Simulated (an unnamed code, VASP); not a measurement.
**BN in VASP and in the unnamed code**

```
CELL_PARAMETERS angstrom
2.52268 0.00000 0.00000
-1.26134 2.18471 0.00000
0.00000 0.00000 4.17434
ATOMIC_POSITIONS crystal
B 0.33333 0.66667 0.97154
B 0.66667 0.33333 0.47154
N 0.33333 0.66667 0.40246
N 0.66667 0.33333 0.90246
```

Change from the starting cell: polar distortion scaled by 0.55.

Alike in both runs: task single point; functional LDA; k mesh 12 × 12 × 6; no spin polarisation.

|  | VASP | unnamed code |
| --- | --- | --- |
| version | VASP 6.6.1 | unnamed code |
| potentials or method | VASP PAW LDA potentials, release 64 (B, N) | scalar-relativistic, plane waves, PAW |
| plane-wave cutoff (eV) | 600 | 420 |
| occupations | gaussian, width 0.01 eV | fixed |
| valence electrons in the cell | 16 | 16 |

|  | VASP | unnamed code | unnamed code less VASP |
| --- | --- | --- | --- |
| gap on the k mesh at the Fermi level (eV) | 4.26 | 4.27 | +0.015 |
| least direct gap on the mesh (eV) | 6.66 | 6.66 | +0.001 |
| pressure (GPa) | 14.7 | 13.8 | -0.96 |
| traceless stress, the component that is largest in VASP (GPa) | 12.74 | 13.35 | +0.616 |
| rms of the force components (eV/Å) | 1.614 | 1.605 | -0.0089 |

The unnamed code warns that its potentials were made for another functional, while VASP's fit it. LDA's correlation is that of Perdew and Zunger in VASP and of Perdew and Wang (1992) in the unnamed code. Atom by atom the forces differ by 0.009 eV/Å (rms over components).

How long it took:

- unnamed code: 7.6 s of wall time on 4 threads of an AMD EPYC (Zen 3), started by `dft run input.yaml --threads 4 --pin off --max-ram 10240MiB --backend cpu --events-out ev --progress --plain --runs-dir out`.

Each run was timed once on a shared host, so it is rough. A time includes anything else that the run computed. The unnamed code was a development build. These times show the scale of the cost.
